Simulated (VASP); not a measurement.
# Rh (Fm-3m) in VASP: notebook

The runs below take Rh through relaxation of cell and atoms, single point, with LDA.

All numbers are computed with VASP 6.6.1; they aren't measurements. Logs are shortened: lines on timing, memory, paths and dates and some standing lists are left out, and cuts for length are marked.

**1. The cell of the first run**

The structure is cubic, space group Fm-3m (No. 225). The conventional cell has a = 3.780 Å, b = 3.780 Å, c = 3.780 Å, α = 90.00°, β = 90.00°, γ = 90.00°. Rh (site symmetry m-3m) has 12 Rh at 2.67 Å within 3.5 Å.

**2. Relaxation of cell and atoms, LDA**

Input file INCAR:

```
SYSTEM = Rh
PREC = Accurate
ENCUT = 500
EDIFF = 1E-7
ISMEAR = 0
SIGMA = 0.1
LREAL = .False.
LASPH = .True.
NELM = 120
ALGO = Normal
ISIF = 3
LWAVE = .False.
LCHARG = .False.
IBRION = 2
NSW = 100
EDIFFG = -0.002
GGA_COMPAT = .False.
NELMIN = 4
```

Input file KPOINTS:

```
Automatic mesh
0
Gamma
  18 18 18
  0 0 0
```

Input file POSCAR:

```
Rh
1.0
    0.0000000000      1.8900000000      1.8900000000
    1.8900000000      0.0000000000      1.8900000000
    1.8900000000      1.8900000000      0.0000000000
Rh
1
Direct
    0.0000000000      0.0000000000      0.0000000000
```

Potentials or basis: VASP PAW LDA potentials, release 64 (Rh_pv).

The run is started by

```console
cat potpaw_LDA.64/Rh_pv/POTCAR > POTCAR
mpirun -np 1 vasp_std > vasp.out
```

OUTCAR:

```text
SYSTEM = Rh
   PREC = Accurate
   ENCUT = 500
   EDIFF = 1E-7
   ISMEAR = 0
   LREAL = .False.
   LASPH = .True.
   NELM = 120
   ISIF = 3
   IBRION = 2
   NSW = 100
   EDIFFG = -0.002
   NELMIN = 4

 ion  position               nearest neighbor table
   1  0.000  0.000  0.000-

  LATTYP: Found a face centered cubic cell.
 ALAT       =     3.7800000000

  Lattice vectors:

 A1 = (   0.0000000000,   1.8900000000,   1.8900000000)
 A2 = (   1.8900000000,   0.0000000000,   1.8900000000)
 A3 = (   1.8900000000,   1.8900000000,   0.0000000000)

Analysis of symmetry for initial positions (statically):
=====================================================================
 Subroutine PRICEL returns:
 Original cell was already a primitive cell.

 Routine SETGRP: Setting up the symmetry group for a
 face centered cubic supercell.

 Subroutine GETGRP returns: Found 48 space group operations
 (whereof 48 operations were pure point group operations)
 out of a pool of 48 trial point group operations.

The static configuration has the point symmetry O_h .

Analysis of symmetry for dynamics (positions and initial velocities):
=====================================================================
 Subroutine PRICEL returns:
 Original cell was already a primitive cell.

 Routine SETGRP: Setting up the symmetry group for a
 face centered cubic supercell.

 Subroutine GETGRP returns: Found 48 space group operations
 (whereof 48 operations were pure point group operations)
 out of a pool of 48 trial point group operations.

The dynamic configuration has the point symmetry O_h .

 Subroutine INISYM returns: Found 48 space group operations
 (whereof 48 operations are pure point group operations),
 and found     1 'primitive' translations

----------------------------------------------------------------------------------------

                                     Primitive cell

  volume of cell :      13.5025

  direct lattice vectors                    reciprocal lattice vectors
     0.000000000  1.890000000  1.890000000    -0.264550265  0.264550265  0.264550265
     1.890000000  0.000000000  1.890000000     0.264550265 -0.264550265  0.264550265
     1.890000000  1.890000000  0.000000000     0.264550265  0.264550265 -0.264550265

  length of vectors
     2.672863633  2.672863633  2.672863633     0.458214499  0.458214499  0.458214499

  position of ions in fractional coordinates (direct lattice)
     0.000000000  0.000000000  0.000000000

  ion indices of the primitive-cell ions
   primitive index   ion index
                 1           1

----------------------------------------------------------------------------------------

 KPOINTS: Automatic mesh

Automatic generation of k-mesh.
 Grid dimensions read from file:
 generate k-points for:   18   18   18

 Generating k-lattice:

  Cartesian coordinates                     Fractional coordinates (reciprocal lattice)
    -0.014697237  0.014697237  0.014697237     0.055555556  0.000000000  0.000000000
     0.014697237 -0.014697237  0.014697237     0.000000000  0.055555556  0.000000000
     0.014697237  0.014697237 -0.014697237     0.000000000  0.000000000  0.055555556

  Length of vectors
     0.025456361  0.025456361  0.025456361

  Shift w.r.t. Gamma in fractional coordinates (k-lattice)
     0.000000000  0.000000000  0.000000000

 Subroutine IBZKPT returns following result:
 ===========================================

 Found    195 irreducible k-points:

 Following reciprocal coordinates:
            Coordinates               Weight
  0.000000  0.000000  0.000000      1.000000
  0.055556  0.000000  0.000000      8.000000
  0.111111  0.000000  0.000000      8.000000
  0.166667  0.000000  0.000000      8.000000
  0.222222  0.000000  0.000000      8.000000
  0.277778  0.000000  0.000000      8.000000
[... 16 lines left out ...]
 -0.277778  0.055556  0.000000     24.000000
 -0.222222  0.055556  0.000000     24.000000
 [... further k-points ...]
   k-points           NKPTS =    195   k-points in BZ     NKDIM =    195   number of bands    NBANDS=     11
   number of dos      NEDOS =    301   number of ions     NIONS =      1
   total plane-waves  NPLWV =   8000
   dimension x,y,z NGX =    20 NGY =   20 NGZ =   20
   dimension x,y,z NGXF=    40 NGYF=   40 NGZF=   40
   ions per type =               1
   NGX,Y,Z   is equivalent  to a cutoff of  12.44, 12.44, 12.44 a.u.
   NGXF,Y,Z  is equivalent  to a cutoff of  24.88, 24.88, 24.88 a.u.
 SYSTEM =  Rh
   PREC   = accura    normal or accurate (medium, high low for compatibility)
   ISTART =      0    job   : 0-new  1-cont  2-samecut
   ICHARG =      2    charge: 1-file 2-atom 10-const
   ISPIN  =      1    spin polarized calculation?
   LNONCOLLINEAR =      F non collinear calculations
   LSORBIT =      F    spin-orbit coupling
   LASPH  =      T    aspherical Exc in radial PAW
   ENCUT  =  500.0 eV  36.75 Ry    6.06 a.u.   4.87  4.87  4.87*2*pi/ulx,y,z
   NELM   =    120;   NELMIN=  4; NELMDL= -5     # of ELM steps
   EDIFF  = 0.1E-06   stopping-criterion for ELM
   LREAL  =      F    real-space projection
   EDIFFG = -.2E-02   stopping-criterion for IOM
   NSW    =    100    number of steps for IOM
   IBRION =      2    ionic relax: 0-MD 1-quasi-New 2-CG
   NFREE  =      1    steps in history (QN), initial steepest desc. (CG)
   ISIF   =      3    stress and relaxation
   ISYM   =      2    0-nonsym 1-usesym 2-fastsym
   POTIM  = 0.5000    time-step for ionic-motion
   TEBEG  =    0.0;   TEEND  =   0.0 temperature during run
   PSTRESS=    0.0 pullay stress
   NELECT =      15.0000    total number of electrons
   NUPDOWN=      -1.0000    fix difference up-down
   EMIN   =  10.00;   EMAX   =-10.00  energy-range for DOS
   EFERMI =   0.00;   METHOD = LEGACY
   ISMEAR =     0;   SIGMA  =   0.10  broadening in eV -4-tet -1-fermi 0-gaus
   EFERMI_NEDOS =   21; number of points for ismear=-14 and -15
   IALGO  =     38    algorithm
   IMIX   =      4    mixing-type and parameters
     AMIX     =   0.40;   BMIX     =  1.00
     AMIX_MAG =   1.60;   BMIX_MAG =  1.00
  volume/ion in A,a.u.               =      13.50        91.12
  Fermi-wavevector in a.u.,A,eV,Ry     =   1.695509  3.204048 39.113361  2.874751
  Thomas-Fermi vector in A             =   2.776540
   LORBIT       =      0    0 simple, 1 ext, 2 COOP (PROOUT), +10 PAW based schemes
   GGA     = CA    functional components
   LHFCALC =     F    Hartree Fock is set to
   AEXX    =    0.0000 exact exchange contribution
   IVDW    =     0    specifies the selected vdW correction
   LEPSILON=     F    determine dielectric tensor
   LRPA    =     F    only Hartree local field effects (RPA)
 conjugate gradient relaxation of ions
 non-spin polarized calculation
 Gauss-broadening in eV      SIGMA  =   0.10
  energy-cutoff  :      500.00
  volume of cell :       13.50
 maximum number of plane-waves:       351
   NGX =  9   NGY =  9   NGZ =  9

--------------------------------------- Ionic step        1  -------------------------------------------

 number of electron      15.0000006 magnetization

 Free energy of the ion-electron system (eV)
  ---------------------------------------------------
  ext. energy  EPLUGINS =         0.00000000
  ---------------------------------------------------
  free energy    TOTEN  =        -8.68294459 eV

  energy without entropy =       -8.67637593  energy(sigma->0) =       -8.67966026

------------------------ aborting loop because EDIFF is reached ----------------------------------------

  FORCE on cell =-STRESS in cart. coord.  units (eV):
  Direction    XX          YY          ZZ          XY          YZ          ZX
  --------------------------------------------------------------------------------------
  -------------------------------------------------------------------------------------
  Total       -0.4555955     -0.4555955     -0.4555955      0.0000000      0.0000000      0.0000000
  in kB      -54.0598263    -54.0598263    -54.0598263      0.0000000      0.0000000      0.0000000
  external PRESSURE =     -54.0598263 kB  Pullay stress =       0.0000000 kB
[... 90 lines left out ...]
  energy  without entropy=       -8.6806796097  energy(sigma->0) =       -8.68386429

--------------------------------------- Ionic step        4  -------------------------------------------

 number of electron      15.0000003 magnetization

 Free energy of the ion-electron system (eV)
  ---------------------------------------------------
  ext. energy  EPLUGINS =         0.00000000
  ---------------------------------------------------
  free energy    TOTEN  =        -8.68704991 eV

  energy without entropy =       -8.68068452  energy(sigma->0) =       -8.68386722

 E-fermi :  12.3975     XC(G=0): -14.5830

 val. band max:       12.3896961851   @ k =   0.5000   0.2222   0.1111
 cond. band min:      12.3981339785   @ k =  -0.4444   0.3333   0.1667
 fundamental gap:      0.0084377934
 Fermi energy:        12.3975008523

 k-point     1 :       0.0000    0.0000    0.0000
  band No.  band energies     occupation
      1     -33.8425      2.00000
      2     -33.8425      2.00000
      3     -33.8425      2.00000
      4       4.0927      2.00000
      5       9.0992      2.00000
      6       9.0992      2.00000
      7       9.0992      2.00000
      8      11.3477      2.00000
      9      11.3477      2.00000
     10      28.3035      0.00000
     11      32.6269      0.00000
[... 309 lines left out ...]
 k-point    24 :      -0.2222    0.0556    0.0000
  band No.  band energies     occupation
      1     -34.2512      2.00000
      2     -33.9253      2.00000
      3     -33.8885      2.00000
      4       5.9624      2.00000
      5       8.7481      2.00000
      6       9.5200      2.00000
      7       9.5736      2.00000
      8      11.1286      2.00000
      9      11.8583      2.00000
     10      28.0632      0.00000
     11      30.2086      0.00000

 [... further k-points ...]

------------------------ aborting loop because EDIFF is reached ----------------------------------------

  FORCE on cell =-STRESS in cart. coord.  units (eV):
  Direction    XX          YY          ZZ          XY          YZ          ZX
  --------------------------------------------------------------------------------------
  -------------------------------------------------------------------------------------
  Total       -0.0000620     -0.0000620     -0.0000620     -0.0000000     -0.0000000      0.0000000
  in kB       -0.0074885     -0.0074885     -0.0074885     -0.0000000     -0.0000000      0.0000000
  external PRESSURE =      -0.0074885 kB  Pullay stress =       0.0000000 kB
[... 16 lines left out ...]
  FREE ENERGIE OF THE ION-ELECTRON SYSTEM (eV)
  ---------------------------------------------------
  free  energy   TOTEN  =        -8.6870499089 eV

  energy  without entropy=       -8.6806845222  energy(sigma->0) =       -8.68386722

 reached required accuracy - stopping structural energy minimisation
```

Run time: 40 s. Hardware: 1 thread of Intel Xeon (Emerald Rapids), shared host; peak memory 0.15 GiB.

Results:

| Quantity | Value |
| --- | --- |
| Free energy | -8.6870 eV |
| Relaxed volume | 13.26 Å³/atom |
| Relaxed cell | a = 2.657 Å, b = 2.657 Å, c = 2.657 Å, α = 60.00°, β = 60.00°, γ = 60.00° |
| Space group after relaxing (to 0.1 Å) | Fm-3m (No. 225) |
| Energy gained by relaxing | 4.1 meV/atom |
| Ionic steps | 4 |
| Pressure after relaxing | 0.0 GPa |
| Band gap on the k mesh | zero (an odd number of electrons rules out a gap without spin polarisation) |

The path:
```tsv
step	energy change (eV)	largest force (eV/Å)	pressure (GPa)	volume (Å³)
1	0.0000	0.0000	-5.41	13.50
2	0.0286	0.0000	17.47	12.63
3	-0.0041	0.0000	-0.11	13.27
4	-0.0041	0.0000	0.00	13.26
```

Final structure:
```yaml
crystal:
  lattice:
    - [0.00000, 1.87871, 1.87871]
    - [1.87871, 0.00000, 1.87871]
    - [1.87871, 1.87871, 0.00000]
  atoms:
    - { symbol: Rh, position: [0.00000, 0.00000, 0.00000] }
```

**3. Single point, LDA**

Input file INCAR:

```
  PREC = Accurate
  ENCUT = 500
  EDIFF = 1E-6
  ISMEAR = 0
  SIGMA = 0.1
  LREAL = False
  LASPH = True
  NELM = 120
  ALGO = Normal
  ISIF = 2
  LWAVE = False
  LCHARG = True
  GGA = CA
  LELF = True
  LVHAR = True
  NBANDS = 14
  GGA_COMPAT = False
```

Input file KPOINTS:

```
regular mesh
0
Gamma
  8 8 8
```

POSCAR is that of step 2.

Potentials or basis: VASP PAW LDA potentials, release 64 (Rh_pv).

The run is started by

```console
cat potpaw_LDA.64/Rh_pv/POTCAR > POTCAR
mpirun -np 1 vasp_std > vasp.out
```

It took 4.6 s on 1 thread of Intel Xeon 8481C, shared host; peak memory 0.12 GiB.

The run converged. Its results:

* Free energy: -8.6476 eV
* Pressure: -4.5 GPa
* Band gap on the k mesh: zero (an odd number of electrons rules out a gap without spin polarisation)

Levels at points of the mesh, in eV from the Fermi level:
| k point | band 3 | band 4 | band 5 | band 6 | band 7 | band 8 | band 9 | band 10 | band 11 | band 12 |
| --- | --- | --- | --- | --- | --- | --- | --- | --- | --- | --- |
| (0.00, 0.00, 0.00) | -46.20 | -8.20 | -3.22 | -3.22 | -3.22 | -1.02 | -1.02 | 15.89 | 20.33 | 21.41 |
| (0.50, 0.00, 0.00) | -46.31 | -6.35 | -3.28 | -3.28 | 0.59 | 0.59 | 0.64 | 8.75 | 15.42 | 20.33 |
| (0.50, 0.50, 0.00) | -46.49 | -6.53 | -6.18 | 0.58 | 1.01 | 1.01 | 3.19 | 12.46 | 13.28 | 13.28 |

Caveat: the cell stands under tension.

The gap in the log of VASP goes by the Fermi energy; the results here count the filled bands.